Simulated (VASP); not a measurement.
Runs of VASP 6.6.1 on Ga. The structure is that of space group I4/mmm (No. 139), or close to it. The cells are those of the table. 

```tsv
task	cell	gap on the mesh (eV)	pressure (GPa)
single point	a = 2.998 Å, angles 123.5, 123.5, 84.0°, 1 atom	none	3.1
electric field gradients	a = 2.998 Å, angles 123.5, 123.5, 84.0°, 1 atom	none	3.2
single point	a = 2.985 Å, angles 123.9, 123.9, 83.4°, 1 atom	none	(a)
electric field gradients	a = 2.970 Å, angles 123.1, 123.1, 84.7°, 1 atom	none	4.3
single point	a = 2.970 Å, angles 123.1, 123.1, 84.7°, 1 atom	none	4.3
```

Alike in all rows: level PBE; potentials or basis VASP PAW PBE potentials, release 64 (Ga_d); no spin polarisation; k mesh 16 × 16 × 16; cutoff (eV) 520; smearing fermi-dirac 0.03 eV.

Task: Estimate the missing entries.

Result: (a) 4.6.

Caveats: the cell stands under pressure.

A k mesh can miss the band edges, and the runs leave out spin-orbit coupling on Ga.

A gap of «none» marks levels without a gap at the run's occupations.

Time and hardware: 5 timed runs behind this needed 20 to 23 s of wall time each (median 21 s), on one MPI rank of Intel Xeon 6975P-C (Granite Rapids). Launch command: `mpirun -np 1 vasp_std > vasp.out`. The hosts were shared, so the times are rough.
